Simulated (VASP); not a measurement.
# CaSe3 (P1) in VASP: single point with PBE

Aim: the single point of CaSe3 with PBE.

All numbers are computed with VASP 6.6.1; they aren't measurements. Logs are shortened: lines on timing, memory, paths and dates and some standing lists are left out, and cuts for length are marked.

### 1 The cell of the first run

The typed cell holds 4 atoms: a = 4.494 Å, b = 4.589 Å, c = 4.393 Å, α = 84.40°, β = 91.60°, γ = 93.73°.

### 2 Single point, PBE

File INCAR:

```
SYSTEM = CaSe3
PREC = Accurate
ENCUT = 500
EDIFF = 1E-6
ISMEAR = -1
SIGMA = 0.15
LREAL = .FALSE.
LASPH = .TRUE.
NELM = 120
ALGO = Normal
ISIF = 2
LWAVE = .FALSE.
LCHARG = .TRUE.
GGA = PE
LELF = .TRUE.
LVHAR = .TRUE.
NBANDS = 22
GGA_COMPAT = .FALSE.
```

File KPOINTS:

```
Automatic mesh
0
Gamma
  2 2 2
  0.5 0.5 0.5
```

File POSCAR:

```
CaSe3
1.0
   -2.4544702398     -1.9514288971     -3.2199337986
    2.2575715213     -3.8591437086      1.0348835861
   -2.8077293196     -1.3182948197      3.1108010831
Ca Se
1 3
Direct
    0.7916910000      0.2012490000      0.4764640000
    0.7761980000      0.6202650000      1.0428460000
    1.2904190000      0.1940010000      0.9475360000
    1.3019740000      0.7308840000      0.4842340000
```

Potentials or basis: VASP PAW PBE potentials, release 64 (Ca_sv, Se).

Launch:

```
$ cat potpaw_PBE.64/Ca_sv/POTCAR potpaw_PBE.64/Se/POTCAR > POTCAR
$ mpirun -np 1 vasp_std > vasp.out
```

OUTCAR:

```text
SYSTEM = CaSe3
   PREC = Accurate
   ENCUT = 500
   EDIFF = 1E-6
   ISMEAR = -1
   LREAL = .FALSE.
   LASPH = .TRUE.
   NELM = 120
   ISIF = 2
   GGA = PE

 ion  position               nearest neighbor table
   1  0.792  0.201  0.476-   2 2.57   4 2.98
   2  0.776  0.620  0.043-   1 2.57
   3  0.290  0.194  0.948-
   4  0.302  0.731  0.484-   1 2.98

  LATTYP: Found a triclinic cell.
 ALAT       =     4.3929862898
 B/A-ratio  =     1.5150211813
 C/A-ratio  =     1.6888510434
 COS(alpha) =     0.0026896067
 COS(beta)  =     0.5486836580
 COS(gamma) =     0.7273732281

  Lattice vectors:

 A1 = (  -2.8077293196,  -1.3182948197,   3.1108010831)
 A2 = (  -0.5501577983,  -5.1774385283,   4.1456846692)
 A3 = (  -2.6108306011,   4.4922777860,   5.2958512956)

Analysis of symmetry for initial positions (statically):
=====================================================================
 Subroutine PRICEL returns:
 Original cell was already a primitive cell.

 Routine SETGRP: Setting up the symmetry group for a
 triclinic supercell.

 Subroutine GETGRP returns: Found  1 space group operations
 (whereof  1 operations were pure point group operations)
 out of a pool of  2 trial point group operations.

The static configuration has the point symmetry C_1 .

Analysis of symmetry for dynamics (positions and initial velocities):
=====================================================================
 Subroutine PRICEL returns:
 Original cell was already a primitive cell.

 Routine SETGRP: Setting up the symmetry group for a
 triclinic supercell.

 Subroutine GETGRP returns: Found  1 space group operations
 (whereof  1 operations were pure point group operations)
 out of a pool of  2 trial point group operations.

The dynamic configuration has the point symmetry C_1 .

 Subroutine INISYM returns: Found  1 space group operations
 (whereof  1 operations are pure point group operations),
 and found     1 'primitive' translations

----------------------------------------------------------------------------------------

                                     Primitive cell

[... 65 lines left out ...]
   ISTART =      0    job   : 0-new  1-cont  2-samecut
   ICHARG =      2    charge: 1-file 2-atom 10-const
   ISPIN  =      1    spin polarized calculation?
   LNONCOLLINEAR =      F non collinear calculations
   LSORBIT =      F    spin-orbit coupling
   LASPH  =      T    aspherical Exc in radial PAW
   ENCUT  =  500.0 eV  36.75 Ry    6.06 a.u.   8.19  8.37  8.01*2*pi/ulx,y,z
   NELM   =    120;   NELMIN=  2; NELMDL= -5     # of ELM steps
   EDIFF  = 0.1E-05   stopping-criterion for ELM
   LREAL  =      F    real-space projection
   EDIFFG = 0.1E-04   stopping-criterion for IOM
   NSW    =      0    number of steps for IOM
   IBRION =     -1    ionic relax: 0-MD 1-quasi-New 2-CG
   NFREE  =      0    steps in history (QN), initial steepest desc. (CG)
   ISIF   =      2    stress and relaxation
   ISYM   =      2    0-nonsym 1-usesym 2-fastsym
   POTIM  = 0.5000    time-step for ionic-motion
   TEBEG  =    0.0;   TEEND  =   0.0 temperature during run
   PSTRESS=    0.0 pullay stress
   NELECT =      28.0000    total number of electrons
   NUPDOWN=      -1.0000    fix difference up-down
   EMIN   =  10.00;   EMAX   =-10.00  energy-range for DOS
   EFERMI =   0.00;   METHOD = LEGACY
   ISMEAR =    -1;   SIGMA  =   0.15  broadening in eV -4-tet -1-fermi 0-gaus
   EFERMI_NEDOS =   21; number of points for ismear=-14 and -15
   IALGO  =     38    algorithm
   IMIX   =      4    mixing-type and parameters
     AMIX     =   0.40;   BMIX     =  1.00
     AMIX_MAG =   1.60;   BMIX_MAG =  1.00
  volume/ion in A,a.u.               =      22.49       151.78
  Fermi-wavevector in a.u.,A,eV,Ry     =   1.109440  2.096537 16.746816  1.230856
  Thomas-Fermi vector in A             =   2.245979
   LORBIT       =      0    0 simple, 1 ext, 2 COOP (PROOUT), +10 PAW based schemes
   GGA     = PE    functional components
   LHFCALC =     F    Hartree Fock is set to
   AEXX    =    0.0000 exact exchange contribution
   IVDW    =     0    specifies the selected vdW correction
   LEPSILON=     F    determine dielectric tensor
   LRPA    =     F    only Hartree local field effects (RPA)
 non-spin polarized calculation
  energy-cutoff  :      500.00
  volume of cell :       89.96
 maximum number of plane-waves:      2295
 NGX is ok and might be reduce to    36
   NGX = 17   NGY = 17   NGZ = 17

 number of electron      27.9999998 magnetization

 Free energy of the ion-electron system (eV)
  ---------------------------------------------------
  ext. energy  EPLUGINS =         0.00000000
  ---------------------------------------------------
  free energy    TOTEN  =       -14.75747843 eV

  energy without entropy =      -14.63748518  energy(sigma->0) =      -14.69748181

 E-fermi :   4.6198     XC(G=0):  -9.9451

 val. band max:        4.3333468421   @ k =  -0.2500   0.2500   0.2500
 cond. band min:       4.8366909532   @ k =  -0.2500  -0.2500   0.2500
 fundamental gap:      0.5033441111
 Fermi energy:         4.6197916168

 k-point     1 :       0.2500    0.2500    0.2500
  band No.  band energies     occupation
      1     -36.1860      2.00000
      2     -17.2937      2.00000
      3     -17.2427      2.00000
      4     -17.2400      2.00000
      5      -9.3118      2.00000
      6      -8.0837      2.00000
[... 89 lines left out ...]
     21      10.1226      0.00000
     22      11.1824      0.00000

------------------------ aborting loop because EDIFF is reached ----------------------------------------

  FORCE on cell =-STRESS in cart. coord.  units (eV):
  Direction    XX          YY          ZZ          XY          YZ          ZX
  --------------------------------------------------------------------------------------
  -------------------------------------------------------------------------------------
  Total        3.8408215      1.9033992      0.3810502     -1.4372228     -0.6913516     -0.1246393
  in kB       68.4011150     33.8975987      6.7861151    -25.5954722    -12.3122668     -2.2196992
  external PRESSURE =      36.3616096 kB  Pullay stress =       0.0000000 kB

 VOLUME and BASIS-vectors are now :
 -----------------------------------------------------------------------------
  energy-cutoff  :      500.00
  volume of cell :       89.96
      direct lattice vectors                 reciprocal lattice vectors
    -2.454470240 -1.951428897 -3.219933799    -0.118277076 -0.110360428 -0.153522383
     2.257571521 -3.859143709  1.034883586     0.114659901 -0.185362643  0.024936135
    -2.807729320 -1.318294820  3.110801083    -0.160570859 -0.052566690  0.154256760

 POSITION                                       TOTAL-FORCE (eV/Angst)
 -----------------------------------------------------------------------------------
     -2.82663     -2.94970     -0.85874        -1.379146      0.578092      0.473024
     -0.62516     -3.96487     -1.72412         1.848153     -1.131115     -0.619864
     -2.93528     -2.56454      2.21323        -0.275082     -0.016500      0.294238
     -0.45076     -4.04823      1.29040        -0.193925      0.569522     -0.147398
 -----------------------------------------------------------------------------------
    total drift:                               -0.000074     -0.000052      0.000063

  FREE ENERGIE OF THE ION-ELECTRON SYSTEM (eV)
  ---------------------------------------------------
  free  energy   TOTEN  =       -14.7574784318 eV

  energy  without entropy=      -14.6374851818  energy(sigma->0) =      -14.69748181
```

OSZICAR:

```text
N       E                     dE             d eps       ncg     rms          rms(c)
DAV:   1     0.192258314960E+03    0.19226E+03   -0.12716E+04   176   0.112E+03
DAV:   2    -0.624122214309E+00   -0.19288E+03   -0.18623E+03   208   0.275E+02
DAV:   3    -0.146634244060E+02   -0.14039E+02   -0.13701E+02   320   0.632E+01
DAV:   4    -0.149520918060E+02   -0.28867E+00   -0.28752E+00   212   0.802E+00
DAV:   5    -0.149786702103E+02   -0.26578E-01   -0.26568E-01   296   0.193E+00    0.612E+00
DAV:   6    -0.147819769643E+02    0.19669E+00   -0.35167E-01   212   0.313E+00    0.363E+00
DAV:   7    -0.147566789454E+02    0.25298E-01   -0.21874E-01   224   0.251E+00    0.911E-01
DAV:   8    -0.147573603477E+02   -0.68140E-03   -0.18917E-02   200   0.892E-01    0.277E-01
DAV:   9    -0.147573962713E+02   -0.35924E-04   -0.17842E-03   258   0.274E-01    0.863E-02
DAV:  10    -0.147574515619E+02   -0.55291E-04   -0.22735E-04   216   0.876E-02    0.281E-02
DAV:  11    -0.147574746587E+02   -0.23097E-04   -0.27450E-05   220   0.326E-02    0.886E-03
DAV:  12    -0.147574781150E+02   -0.34563E-05   -0.42462E-06   218   0.120E-02    0.355E-03
DAV:  13    -0.147574784318E+02   -0.31681E-06   -0.82350E-07   130   0.588E-03
   1 F= -.14757478E+02 E0= -.14697482E+02  d E =-.119993E+00
```

It took 23 s on 1 thread of AMD EPYC 7R43 (Zen 3), shared host; peak memory 0.15 GiB.

Results:

```
Free energy            : -14.7575 eV
Pressure               : 3.6 GPa
Largest force          : 2.254 eV/Å
Band gap on the k mesh : 0.50 eV, indirect (least direct gap 0.75 eV)
```

Forces in eV/Å, atoms in the order of the input:
```
Ca  -1.379  0.578  0.473
Se   1.848 -1.131 -0.620
Se  -0.275 -0.017  0.294
Se  -0.194  0.570 -0.147
```

Stress tensor (GPa, compression positive):
```
 6.84 -2.56 -0.22
-2.56  3.39 -1.23
-0.22 -1.23  0.68
```

Caveat: the k points lie up to 0.72 Å⁻¹ apart; forces of over 1 eV/Å act on the atoms, so gaps and moduli don't describe the material at rest. PBE gaps usually lie below the measured ones, often by a third to a half.
